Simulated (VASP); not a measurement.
# InSbTe3 (P3m1) in VASP: further runs, part 2 of 3

VASP 6.6.1. Earlier steps stand in the parts before.

## (3) Single point, PBE

This run uses another cell than the first one, of 39.40 Å³/atom.

Input file INCAR:

```
ALGO     = Normal         # electronic algorithm
EDIFF    = 1E-6           # SCF threshold, eV
ENCUT    = 520            # plane-wave cutoff, eV
GGA      = PE             # functional
ISIF     = 2              # what is computed and relaxed
ISMEAR   = 0              # smearing method
LASPH    = T              # aspherical terms in the spheres
LCHARG   = F              # write CHGCAR
LREAL    = F              # projectors in reciprocal space
LWAVE    = F              # write WAVECAR
NBANDS   = 26             # bands
NELM     = 60             # most SCF steps
PREC     = Accurate       # precision mode
SIGMA    = 0.1            # smearing width, eV
```

Input file KPOINTS:

```
k-points
0
Gamma
  6 6 2
```

Input file POSCAR:

```
InSbTe3
1.0
    5.2433633100      0.0000000000      0.0000000000
   -2.6216816500      4.5408858300      0.0000000000
    0.0000000000      0.0000000000      8.2740448700
In Sb Te
1 1 3
Direct
    0.6666666700      0.3333333300      0.2250700000
    0.3333333300      0.6666666700      0.7796450300
    0.0000000000      0.0000000000      0.0044930000
    0.3333333300      0.6666666700      0.3649359900
    0.6666666700      0.3333333300      0.6258559800
```

Potentials or basis: VASP PAW PBE potentials, release 64 (In_d, Sb, Te).

The run is started by

```bash
$ cat potpaw_PBE.64/In_d/POTCAR potpaw_PBE.64/Sb/POTCAR potpaw_PBE.64/Te/POTCAR > POTCAR
$ mpirun -np 1 vasp_std > vasp.out
```

OUTCAR:

```text
EDIFF = 1E-6
   ENCUT = 520
   GGA = PE
   ISIF = 2
   ISMEAR = 0
   LASPH = T
   LREAL = F
   NELM = 60
   PREC = Accurate

 ion  position               nearest neighbor table
   1  0.667  0.333  0.225-   4 3.24   4 3.24   4 3.24   5 3.32   3 3.53   3 3.53   3 3.53
   2  0.333  0.667  0.780-   5 3.28   5 3.28   5 3.28   4 3.43   3 3.55   3 3.55   3 3.55
   3  0.000  0.000  0.004-   1 3.53   1 3.53   1 3.53   2 3.55   2 3.55   2 3.55
   4  0.333  0.667  0.365-   1 3.24   1 3.24   1 3.24   2 3.43
   5  0.667  0.333  0.626-   2 3.28   2 3.28   2 3.28   1 3.32

  LATTYP: Found a hexagonal cell.
 ALAT       =     5.2433633100
 C/A-ratio  =     1.5780033503

  Lattice vectors:

 A1 = (   5.2433633100,   0.0000000000,   0.0000000000)
 A2 = (  -2.6216816500,   4.5408858300,   0.0000000000)
 A3 = (   0.0000000000,   0.0000000000,   8.2740448700)

Analysis of symmetry for initial positions (statically):
=====================================================================
 Subroutine PRICEL returns:
 Original cell was already a primitive cell.
[... 165 lines left out ...]

 E-fermi :   3.8202     XC(G=0):  -8.3791

 val. band max:        3.7935729907   @ k =   0.5000   0.0000   0.5000
 cond. band min:       3.8739459324   @ k =   0.5000   0.0000   0.5000
 fundamental gap:      0.0803729418
 Fermi energy:         3.8201563741

 k-point     1 :       0.0000    0.0000    0.0000
  band No.  band energies     occupation
      1     -10.4880      2.00000
      2     -10.4702      2.00000
      3     -10.4702      2.00000
      4     -10.4461      2.00000
      5     -10.4461      2.00000
      6      -7.6897      2.00000
[... 395 lines left out ...]
     25       8.5216      0.00000
     26       9.4255      0.00000

------------------------ aborting loop because EDIFF is reached ----------------------------------------

  FORCE on cell =-STRESS in cart. coord.  units (eV):
  Direction    XX          YY          ZZ          XY          YZ          ZX
  --------------------------------------------------------------------------------------
  -------------------------------------------------------------------------------------
  Total       -7.2959309     -7.2959310     -2.6887670     -0.0000000      0.0000000      0.0000000
  in kB      -59.3366320    -59.3366321    -21.8673090     -0.0000001      0.0000000      0.0000000
  external PRESSURE =     -46.8468577 kB  Pullay stress =       0.0000000 kB

 VOLUME and BASIS-vectors are now :
 -----------------------------------------------------------------------------
  energy-cutoff  :      520.00
  volume of cell :      197.00
      direct lattice vectors                 reciprocal lattice vectors
     5.243363310  0.000000000  0.000000000     0.190717282  0.110110674  0.000000000
    -2.621681650  4.540885830  0.000000000     0.000000000  0.220221348  0.000000000
     0.000000000  0.000000000  8.274044870     0.000000000  0.000000000  0.120859872

 POSITION                                       TOTAL-FORCE (eV/Angst)
 -----------------------------------------------------------------------------------
      2.62168      1.51363      1.86224         0.000000     -0.000000      0.000707
     -0.00000      3.02726      6.45082        -0.000000      0.000000     -0.214803
      0.00000      0.00000      0.03718         0.000000      0.000000     -0.424910
     -0.00000      3.02726      3.01950         0.000000     -0.000000      0.032108
      2.62168      1.51363      5.17836        -0.000000      0.000000      0.606898
 -----------------------------------------------------------------------------------
    total drift:                               -0.000009      0.000005     -0.000925

  FREE ENERGIE OF THE ION-ELECTRON SYSTEM (eV)
  ---------------------------------------------------
  free  energy   TOTEN  =       -15.2261696754 eV

  energy  without entropy=      -15.2036478957  energy(sigma->0) =      -15.21490879
```

OSZICAR:

```text
N       E                     dE             d eps       ncg     rms          rms(c)
DAV:   1     0.235159687669E+03    0.23516E+03   -0.13837E+04   728   0.120E+03
DAV:   2     0.878678478940E+01   -0.22637E+03   -0.21824E+03   806   0.263E+02
DAV:   3    -0.145614457391E+02   -0.23348E+02   -0.22778E+02   972   0.900E+01
DAV:   4    -0.155246497823E+02   -0.96320E+00   -0.95725E+00   858   0.205E+01
DAV:   5    -0.155644332539E+02   -0.39783E-01   -0.39779E-01  1082   0.409E+00    0.614E+00
DAV:   6    -0.152148033387E+02    0.34963E+00   -0.80309E-01   846   0.535E+00    0.402E+00
DAV:   7    -0.152239233450E+02   -0.91200E-02   -0.16251E-01   880   0.173E+00    0.181E+00
DAV:   8    -0.152252158599E+02   -0.12925E-02   -0.16252E-02   800   0.711E-01    0.432E-01
DAV:   9    -0.152257536096E+02   -0.53775E-03   -0.33653E-03   868   0.287E-01    0.191E-01
DAV:  10    -0.152260195717E+02   -0.26596E-03   -0.88196E-04   800   0.151E-01    0.100E-01
DAV:  11    -0.152261405274E+02   -0.12096E-03   -0.18121E-04   838   0.606E-02    0.223E-02
DAV:  12    -0.152261606549E+02   -0.20127E-04   -0.29828E-05   840   0.271E-02    0.129E-02
DAV:  13    -0.152261648077E+02   -0.41528E-05   -0.52971E-06   874   0.102E-02    0.662E-03
DAV:  14    -0.152261688925E+02   -0.40849E-05   -0.45083E-06   704   0.822E-03    0.293E-03
DAV:  15    -0.152261696754E+02   -0.78283E-06   -0.51509E-07   650   0.320E-03
   1 F= -.15226170E+02 E0= -.15214909E+02  d E =-.225218E-01
```

Wall time 43 s (1 thread of AMD EPYC 9R45 (Zen 5), shared host); peak memory 0.31 GiB.

Results:

| Item | Value |
| --- | --- |
| Free energy | -15.2262 eV |
| Pressure | -4.7 GPa |
| Largest force | 0.607 eV/Å |
| Band gap on the k mesh | zero (bands 18 and 19 overlap by 0.41 eV) |

Forces in eV/Å, atoms in the order of the input:
```
In   0.000  0.000  0.001
Sb   0.000  0.000 -0.215
Te   0.000  0.000 -0.425
Te   0.000  0.000  0.032
Te   0.000  0.000  0.607
```

Stress tensor (GPa, compression positive):
```
-5.93  0.00  0.00
 0.00 -5.93  0.00
 0.00  0.00 -2.19
```

Levels at points of the mesh, in eV from the Fermi level:
| k point | band 16 | band 17 | band 18 | band 19 | band 20 | band 21 |
| --- | --- | --- | --- | --- | --- | --- |
| (0.00, 0.00, 0.00) | -1.05 | -1.05 | -0.95 | 0.09 | 0.96 | 0.96 |
| (0.50, 0.00, 0.00) | -1.25 | -1.07 | -0.14 | 0.67 | 1.59 | 2.17 |
| (0.00, 0.00, 0.50) | -1.01 | -1.01 | -0.73 | -0.10 | 0.71 | 0.71 |
| (0.50, 0.00, 0.50) | -0.65 | -0.20 | -0.03 | 0.05 | 0.91 | 1.89 |

Caveat: the k points lie up to 0.38 Å⁻¹ apart; semilocal functionals underestimate gaps, and a narrow one can read as zero; spin-orbit coupling is left out, which moves the levels of the heavy elements.

## (4) Single point, PBE

This run uses another cell than the first one, of 34.13 Å³/atom.

Input file INCAR:

```
SYSTEM = InSbTe3
ALGO = Normal
EDIFF = 1E-6
ENCUT = 520
GGA = PE
ISIF = 2
ISMEAR = 0
LASPH = .True.
LCHARG = .False.
LREAL = .False.
LWAVE = .False.
NBANDS = 26
NELM = 80
PREC = Accurate
SIGMA = 0.1
```

Input file KPOINTS:

```
k-points
0
Gamma
  12 12 4
  0 0 0
```

Input file POSCAR:

```
InSbTe3
1.0
    4.3254434642      0.0000000000      0.0000000000
   -2.1627217321      3.7459439226      0.0000000000
    0.0000000000      0.0000000000     10.5334405124
In Sb Te
1 1 3
Direct
    0.6666666667      0.3333333333      0.1911385612
    0.3333333333      0.6666666667      0.8154086711
    0.0000000000      0.0000000000      0.0047510533
    0.3333333333      0.6666666667      0.3335965745
    0.6666666667      0.3333333333      0.6551051399
```

Potentials or basis: VASP PAW PBE potentials, release 64 (In_d, Sb, Te).

The run is started by

```bash
$ cat potpaw_PBE.64/In_d/POTCAR potpaw_PBE.64/Sb/POTCAR potpaw_PBE.64/Te/POTCAR > POTCAR
$ mpirun -np 1 vasp_std > vasp.out
```

OUTCAR:

```text
SYSTEM = InSbTe3
   EDIFF = 1E-6
   ENCUT = 520
   GGA = PE
   ISIF = 2
   ISMEAR = 0
   LASPH = .True.
   LREAL = .False.
   NELM = 80
   PREC = Accurate

 ion  position               nearest neighbor table
   1  0.667  0.333  0.191-   4 2.91   4 2.91   4 2.91   3 3.18   3 3.18   3 3.18
   2  0.333  0.667  0.815-   5 3.01   5 3.01   5 3.01   3 3.20   3 3.20   3 3.20
   3  0.000  0.000  0.005-   1 3.18   1 3.18   1 3.18   2 3.20   2 3.20   2 3.20
   4  0.333  0.667  0.334-   1 2.91   1 2.91   1 2.91
   5  0.667  0.333  0.655-   2 3.01   2 3.01   2 3.01

  LATTYP: Found a hexagonal cell.
 ALAT       =     4.3254434642
 C/A-ratio  =     2.4352278788

  Lattice vectors:

 A1 = (   4.3254434642,   0.0000000000,   0.0000000000)
 A2 = (  -2.1627217321,   3.7459439226,   0.0000000000)
 A3 = (   0.0000000000,   0.0000000000,  10.5334405124)

Analysis of symmetry for initial positions (statically):
=====================================================================
 Subroutine PRICEL returns:
 Original cell was already a primitive cell.

 Routine SETGRP: Setting up the symmetry group for a
 hexagonal supercell.

 Subroutine GETGRP returns: Found  6 space group operations
 (whereof  6 operations were pure point group operations)
 out of a pool of 24 trial point group operations.

The static configuration has the point symmetry C_3v.

Analysis of symmetry for dynamics (positions and initial velocities):
=====================================================================
 Subroutine PRICEL returns:
 Original cell was already a primitive cell.

 Routine SETGRP: Setting up the symmetry group for a
 hexagonal supercell.

 Subroutine GETGRP returns: Found  6 space group operations
 (whereof  6 operations were pure point group operations)
 out of a pool of 24 trial point group operations.

The dynamic configuration has the point symmetry C_3v.

 Subroutine INISYM returns: Found  6 space group operations
 (whereof  6 operations are pure point group operations),
 and found     1 'primitive' translations

----------------------------------------------------------------------------------------

                                     Primitive cell

  volume of cell :     170.6720

  direct lattice vectors                    reciprocal lattice vectors
     4.325443464  0.000000000  0.000000000     0.231190168  0.133477706  0.000000000
    -2.162721732  3.745943923  0.000000000     0.000000000  0.266955411  0.000000000
     0.000000000  0.000000000 10.533440512     0.000000000  0.000000000  0.094935743

  length of vectors
     4.325443464  4.325443464 10.533440512     0.266955411  0.266955411  0.094935743

  position of ions in fractional coordinates (direct lattice)
     0.666666667  0.333333333  0.191138561
     0.333333333  0.666666667  0.815408671
     0.000000000  0.000000000  0.004751053
     0.333333333  0.666666667  0.333596574
     0.666666667  0.333333333  0.655105140

  ion indices of the primitive-cell ions
   primitive index   ion index
                 1           1
                 2           2
                 3           3
                 4           4
                 5           5

----------------------------------------------------------------------------------------
[... 27 lines left out ...]
  0.000000  0.000000  0.000000      1.000000
  0.083333  0.000000  0.000000      6.000000
  0.166667  0.000000  0.000000      6.000000
  0.250000 -0.000000  0.000000      6.000000
  0.333333  0.000000  0.000000      6.000000
  0.416667 -0.000000  0.000000      6.000000
[... 16 lines left out ...]
  0.166667  0.000000  0.250000      6.000000
  0.000000  0.166667  0.250000      6.000000
 [... further k-points ...]
   k-points           NKPTS =     69   k-points in BZ     NKDIM =     69   number of bands    NBANDS=     26
   number of dos      NEDOS =    301   number of ions     NIONS =      5
   total plane-waves  NPLWV =  81920
   dimension x,y,z NGX =    32 NGY =   32 NGZ =   80
   dimension x,y,z NGXF=    64 NGYF=   64 NGZF=  160
   ions per type =               1   1   3
   NGX,Y,Z   is equivalent  to a cutoff of  12.30, 12.30, 12.63 a.u.
   NGXF,Y,Z  is equivalent  to a cutoff of  24.60, 24.60, 25.25 a.u.
 SYSTEM =  InSbTe3
   PREC   = accura    normal or accurate (medium, high low for compatibility)
   ISTART =      0    job   : 0-new  1-cont  2-samecut
   ICHARG =      2    charge: 1-file 2-atom 10-const
   ISPIN  =      1    spin polarized calculation?
   LNONCOLLINEAR =      F non collinear calculations
   LSORBIT =      F    spin-orbit coupling
   LASPH  =      T    aspherical Exc in radial PAW
   ENCUT  =  520.0 eV  38.22 Ry    6.18 a.u.   8.04  8.04 19.59*2*pi/ulx,y,z
   NELM   =     80;   NELMIN=  2; NELMDL= -5     # of ELM steps
   EDIFF  = 0.1E-05   stopping-criterion for ELM
   LREAL  =      F    real-space projection
   EDIFFG = 0.1E-04   stopping-criterion for IOM
   NSW    =      0    number of steps for IOM
   IBRION =     -1    ionic relax: 0-MD 1-quasi-New 2-CG
   NFREE  =      0    steps in history (QN), initial steepest desc. (CG)
   ISIF   =      2    stress and relaxation
   ISYM   =      2    0-nonsym 1-usesym 2-fastsym
   POTIM  = 0.5000    time-step for ionic-motion
   TEBEG  =    0.0;   TEEND  =   0.0 temperature during run
   PSTRESS=    0.0 pullay stress
   NELECT =      36.0000    total number of electrons
   NUPDOWN=      -1.0000    fix difference up-down
   EMIN   =  10.00;   EMAX   =-10.00  energy-range for DOS
   EFERMI =   0.00;   METHOD = LEGACY
   ISMEAR =     0;   SIGMA  =   0.10  broadening in eV -4-tet -1-fermi 0-gaus
   EFERMI_NEDOS =   21; number of points for ismear=-14 and -15
   IALGO  =     38    algorithm
   IMIX   =      4    mixing-type and parameters
     AMIX     =   0.40;   BMIX     =  1.00
     AMIX_MAG =   1.60;   BMIX_MAG =  1.00
  volume/ion in A,a.u.               =      34.13       230.35
  Fermi-wavevector in a.u.,A,eV,Ry     =   0.974514  1.841565 12.921159  0.949678
  Thomas-Fermi vector in A             =   2.104980
   LORBIT       =      0    0 simple, 1 ext, 2 COOP (PROOUT), +10 PAW based schemes
   GGA     = PE    functional components
   LHFCALC =     F    Hartree Fock is set to
   AEXX    =    0.0000 exact exchange contribution
   IVDW    =     0    specifies the selected vdW correction
   LEPSILON=     F    determine dielectric tensor
   LRPA    =     F    only Hartree local field effects (RPA)
 non-spin polarized calculation
 Gauss-broadening in eV      SIGMA  =   0.10
  energy-cutoff  :      520.00
  volume of cell :      170.67
 maximum number of plane-waves:      4618
   NGX = 17   NGY = 17   NGZ = 39

 number of electron      35.9999994 magnetization

 Free energy of the ion-electron system (eV)
  ---------------------------------------------------
  ext. energy  EPLUGINS =         0.00000000
  ---------------------------------------------------
  free energy    TOTEN  =       -17.08212340 eV

  energy without entropy =      -17.07999415  energy(sigma->0) =      -17.08105878

 E-fermi :   5.2929     XC(G=0):  -8.9225

 val. band max:        5.2676867965   @ k =   0.0833   0.0000   0.5000
 cond. band min:       5.3379055933   @ k =   0.4167  -0.0000   0.5000
 fundamental gap:      0.0702187968
 Fermi energy:         5.2929263914

 k-point     1 :       0.0000    0.0000    0.0000
  band No.  band energies     occupation
      1      -9.2710      2.00000
      2      -9.2710      2.00000
      3      -9.2378      2.00000
      4      -9.2084      2.00000
      5      -9.2084      2.00000
      6      -7.2490      2.00000
[... 685 lines left out ...]
     25       9.8437      0.00000
     26      10.0815      0.00000

 [... further k-points ...]

------------------------ aborting loop because EDIFF is reached ----------------------------------------

  FORCE on cell =-STRESS in cart. coord.  units (eV):
  Direction    XX          YY          ZZ          XY          YZ          ZX
  --------------------------------------------------------------------------------------
  -------------------------------------------------------------------------------------
  Total       -0.0071949     -0.0071949     -0.0115639      0.0000000     -0.0000000      0.0000000
  in kB       -0.0675422     -0.0675422     -0.1085554      0.0000000     -0.0000000      0.0000000
  external PRESSURE =      -0.0812133 kB  Pullay stress =       0.0000000 kB

 VOLUME and BASIS-vectors are now :
 -----------------------------------------------------------------------------
  energy-cutoff  :      520.00
  volume of cell :      170.67
      direct lattice vectors                 reciprocal lattice vectors
     4.325443464  0.000000000  0.000000000     0.231190168  0.133477706  0.000000000
    -2.162721732  3.745943923  0.000000000     0.000000000  0.266955411  0.000000000
     0.000000000  0.000000000 10.533440512     0.000000000  0.000000000  0.094935743

 POSITION                                       TOTAL-FORCE (eV/Angst)
 -----------------------------------------------------------------------------------
      2.16272      1.24865      2.01335         0.000000      0.000000     -0.006128
     -0.00000      2.49730      8.58906        -0.000000     -0.000000      0.028776
      0.00000      0.00000      0.05004         0.000000     -0.000000     -0.018729
     -0.00000      2.49730      3.51392        -0.000000     -0.000000      0.008905
      2.16272      1.24865      6.90051        -0.000000     -0.000000     -0.012824
 -----------------------------------------------------------------------------------
    total drift:                               -0.000000      0.000000      0.000154

  FREE ENERGIE OF THE ION-ELECTRON SYSTEM (eV)
  ---------------------------------------------------
  free  energy   TOTEN  =       -17.0821234038 eV

  energy  without entropy=      -17.0799941493  energy(sigma->0) =      -17.08105878
```

OSZICAR:

```text
N       E                     dE             d eps       ncg     rms          rms(c)
DAV:   1     0.244574058440E+03    0.24457E+03   -0.14063E+04  3588   0.123E+03
DAV:   2     0.767676526803E+01   -0.23690E+03   -0.22750E+03  3998   0.276E+02
DAV:   3    -0.163212797308E+02   -0.23998E+02   -0.23233E+02  4756   0.925E+01
DAV:   4    -0.173068234507E+02   -0.98554E+00   -0.97992E+00  4260   0.206E+01
DAV:   5    -0.173491132411E+02   -0.42290E-01   -0.42283E-01  5584   0.435E+00    0.796E+00
DAV:   6    -0.170858933678E+02    0.26322E+00   -0.40974E-01  4868   0.652E+00    0.519E+00
DAV:   7    -0.170883711814E+02   -0.24778E-02   -0.39090E-01  4958   0.330E+00    0.937E-01
DAV:   8    -0.170813895972E+02    0.69816E-02   -0.71936E-02  4366   0.174E+00    0.802E-01
DAV:   9    -0.170819031595E+02   -0.51356E-03   -0.63679E-03  4046   0.364E-01    0.473E-01
DAV:  10    -0.170821227746E+02   -0.21962E-03   -0.55270E-04  4670   0.154E-01    0.116E-01
DAV:  11    -0.170821123607E+02    0.10414E-04   -0.24120E-04  4978   0.107E-01    0.234E-02
DAV:  12    -0.170821187824E+02   -0.64217E-05   -0.40155E-05  3986   0.318E-02    0.240E-02
DAV:  13    -0.170821225436E+02   -0.37612E-05   -0.69037E-06  4184   0.132E-02    0.973E-03
DAV:  14    -0.170821234038E+02   -0.86025E-06   -0.19697E-06  3524   0.732E-03
   1 F= -.17082123E+02 E0= -.17081059E+02  d E =-.212925E-02
```

stdout:

```text
POSCAR found type information on POSCAR InSbTe
 POSCAR found :  3 types and       5 ions
 scaLAPACK will be used
 LDA part: xc-table for (Slater+PW92), standard interpolation
 POSCAR, INCAR and KPOINTS ok, starting setup
 FFT: planning ... GRIDC
 FFT: planning ... GRID_SOFT
 FFT: planning ... GRID
 WAVECAR not read
 entering main loop
```

Run time: 2.4 min. Hardware: 1 thread of AMD EPYC 9R45 (Zen 5), shared host; peak memory 0.45 GiB.

Results:

| Item | Value |
| --- | --- |
| Free energy | -17.0821 eV |
| Pressure | 0.0 GPa |
| Largest force | 0.029 eV/Å |
| Band gap on the k mesh | zero (bands 18 and 19 overlap by 0.07 eV) |

Forces on the atoms (eV/Å):
```
In   0.000  0.000 -0.006
Sb   0.000  0.000  0.029
Te   0.000  0.000 -0.019
Te   0.000  0.000  0.009
Te   0.000  0.000 -0.013
```

Levels at points of the mesh, in eV from the Fermi level:
| k point | band 16 | band 17 | band 18 | band 19 | band 20 | band 21 |
| --- | --- | --- | --- | --- | --- | --- |
| (0.00, 0.00, 0.00) | -0.94 | -0.54 | -0.54 | 0.91 | 1.30 | 1.30 |
| (0.50, 0.00, 0.00) | -1.86 | -1.47 | -0.99 | 0.45 | 1.70 | 2.32 |
| (0.00, 0.00, 0.50) | -0.58 | -0.58 | -0.23 | 0.45 | 1.31 | 1.31 |
| (0.50, 0.00, 0.50) | -1.44 | -0.77 | -0.69 | -0.09 | 1.64 | 2.07 |

Caveat: semilocal functionals underestimate gaps, and a narrow one can read as zero; spin-orbit coupling is left out, which moves the levels of the heavy elements; this functional lacks dispersion, which binds layers or chains, so the pressure and a relaxed spacing across them are unreliable.

[end of part 2 of 3]

The gap in the log of VASP goes by the Fermi energy; the results here count the filled bands.